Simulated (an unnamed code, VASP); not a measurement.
**Two plane-wave programs on Al3B2N5**

```xyz
10
Lattice="9.0747 -1.3786 0.2079 9.0747 1.3786 0.2079 -0.9329 0.0000 4.9405" Properties=species:S:1:pos:R:3 pbc="T T T"
Al   18.8735    0.0000   -0.5898
Al   10.9708    0.0000    2.0521
Al    2.0863    0.0000    4.7618
B    14.0266    0.0000    1.8284
B     6.7725    0.0000    2.7713
N    11.8461    0.0000    6.0188
N    10.3419    0.0000    0.3023
N     5.5302    0.0000    1.9946
N     1.5918    0.0000    2.9644
N    16.4151    0.0000    3.3378
```

Alike in both runs: functional PBE; k mesh 6 × 6 × 4; occupations gaussian, width 0.1 eV; no spin polarisation.

The unnamed code relaxed the structure, and its values are those at the end. VASP's run is a single point on that final structure, the one shown.

|  | VASP | unnamed code |
| --- | --- | --- |
| version | VASP 6.6.1 | unnamed code |
| potentials or method | VASP PAW PBE potentials, release 64 (Al, B, N) | scalar-relativistic, plane waves, PAW |
| plane-wave cutoff (eV) | 520 | 420 |
| valence electrons in the cell | 40 | 40 |

VASP gave:

* gap on the k mesh at the Fermi level (eV): 2.76
* least direct gap on the mesh (eV): 2.76
* pressure (GPa): 0.0
* rms of the force components (eV/Å): 0.009

Task: Which values does the unnamed code return?

Result: gap on the k mesh at the Fermi level (eV): 2.76; least direct gap on the mesh (eV): 2.77; pressure (GPa): 0.1; rms of the force components (eV/Å): 0.007.

Run times:

- unnamed code: 11 min of wall time on 1 thread of an Intel Xeon at 2.5 GHz (Skylake/Cascade Lake), started by `dft run input.yaml --threads 1 --pin off --max-ram 2560MiB --backend cpu --events-out ev --progress --plain --runs-dir out`.

Each time is that of a single run on a host shared with other jobs, which can slow it. The unnamed code's time covers its whole relaxation, of 20 steps. The unnamed code was a development build.
